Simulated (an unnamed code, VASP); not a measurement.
# LiSi16 in VASP and in the unnamed code

INCAR

```
SYSTEM = LiSi16
PREC     = Accurate       ! precision mode
ENCUT    = 520            ! plane-wave cutoff, eV
EDIFF    = 1E-6           ! SCF threshold, eV
ISMEAR   = -1             ! smearing method
SIGMA    = 0.02           ! smearing width, eV
LREAL    = Auto         
LASPH    = .True.         ! aspherical terms in the spheres
NELM     = 150            ! most SCF steps
ALGO     = Normal         ! electronic algorithm
ISIF     = 2              ! what is computed and relaxed
LWAVE    = .False.        ! write WAVECAR
LCHARG   = .False.        ! write CHGCAR
ISPIN    = 2              ! spin polarisation
MAGMOM   = 0 0 0 0 0 0 0 0 0 0 0 0 0 0 0 0 1 ! initial moments
LORBIT   = 11             ! projections on sites
GGA      = PE             ! functional
IBRION   = 2              ! ionic algorithm
NSW      = 45             ! ionic steps
EDIFFG   = -0.08          ! ionic threshold
KPAR     = 2
```

File KPOINTS:

```
regular mesh
0
Gamma
  2 2 2
  0 0 0
```

POSCAR

```
LiSi16
1.0
    0.0000000000      5.4300000000      5.4300000000
    5.4300000000      0.0000000000      5.4300000000
    5.4300000000      5.4300000000      0.0000000000
Si Li
16 1
Direct
    0.0000000000      0.0000000000      0.0000000000
    0.1250000000      0.1250000000      0.1250000000
    0.0000000000      0.0000000000      0.5000000000
    0.1250000000      0.1250000000      0.6250000000
    0.0000000000      0.5000000000      0.0000000000
    0.1250000000      0.6250000000      0.1250000000
    0.0000000000      0.5000000000      0.5000000000
    0.1250000000      0.6250000000      0.6250000000
    0.5000000000      0.0000000000      0.0000000000
    0.6250000000      0.1250000000      0.1250000000
    0.5000000000      0.0000000000      0.5000000000
    0.6250000000      0.1250000000      0.6250000000
    0.5000000000      0.5000000000      0.0000000000
    0.6250000000      0.6250000000      0.1250000000
    0.5000000000      0.5000000000      0.5000000000
    0.6250000000      0.6250000000      0.6250000000
    0.8839121000      0.8676610000      0.3833005000
```

Input for the unnamed code:

```yaml
accuracy: low
crystal:
  lattice:
    - [0.0, 5.43, 5.43]
    - [5.43, 0.0, 5.43]
    - [5.43, 5.43, 0.0]
  atoms:
    - { symbol: Si, position: [0.0, 0.0, 0.0] }
    - { symbol: Si, position: [0.125, 0.125, 0.125] }
    - { symbol: Si, position: [0.0, 0.0, 0.5] }
    - { symbol: Si, position: [0.125, 0.125, 0.625] }
    - { symbol: Si, position: [0.0, 0.5, 0.0] }
    - { symbol: Si, position: [0.125, 0.625, 0.125] }
    - { symbol: Si, position: [0.0, 0.5, 0.5] }
    - { symbol: Si, position: [0.125, 0.625, 0.625] }
    - { symbol: Si, position: [0.5, 0.0, 0.0] }
    - { symbol: Si, position: [0.625, 0.125, 0.125] }
    - { symbol: Si, position: [0.5, 0.0, 0.5] }
    - { symbol: Si, position: [0.625, 0.125, 0.625] }
    - { symbol: Si, position: [0.5, 0.5, 0.0] }
    - { symbol: Si, position: [0.625, 0.625, 0.125] }
    - { symbol: Si, position: [0.5, 0.5, 0.5] }
    - { symbol: Si, position: [0.625, 0.625, 0.625] }
    - { symbol: Li, position: [0.8839121, 0.867661, 0.3833005], spin: 1.0 }
magnetization:
  spin_polarized: true
basis:
  ecutwfc: 420.0
kpoints:
  mp_grid: { grid: [2, 2, 2] }
hamiltonian:
  xc: pbe
  pseudopotentials: { kind: paw, paw: { folder: soft_1 } }
scf:
  occupations: { method: fermi_dirac, width: 0.02 }
  lower_state_search: "off"
relax:
  f_tol: 0.08
  max_steps: 25
  adjacent_minimum: "off"
output:
  write_density: true
  write_potential: true
  elf: true
  volumetric_format: npy
```

Alike in both runs: task relaxation of the atoms; functional PBE; k mesh 2 × 2 × 2; occupations fermi-dirac, width 0.02 eV; collinear spin.

|  | VASP | unnamed code |
| --- | --- | --- |
| version | VASP 6.6.1 | unnamed code |
| potentials or method | VASP PAW PBE potentials, release 64 (Si, Li_sv) | scalar-relativistic, plane waves, PAW |
| plane-wave cutoff (eV) | 520 | 420 |
| valence electrons in the cell | 67 | 67 |

|  | VASP | unnamed code | unnamed code less VASP |
| --- | --- | --- | --- |
| net moment per atom (μB) | 0.00 | 0.00 | 0.000 |

The unnamed code's warnings: seeded moment not kept.

The k mesh is coarse, so the values compare programs but aren't converged. Noted on VASP's run: the cutoff is under 1.25 times that of the potentials, so the pressure is a little rough.

Time and hardware:

- unnamed code: 69 s of wall time on 1 thread of an Arm Neoverse V1, started by `dft run input.yaml --threads 1 --pin off --max-ram 3072MiB --backend cpu --events-out ev --progress --plain --runs-dir out`.

Each time is that of a single run on a shared host, so it is rough. The unnamed code's time covers its whole relaxation, of 3 steps. The unnamed code was a development build. These times show the scale of the cost.
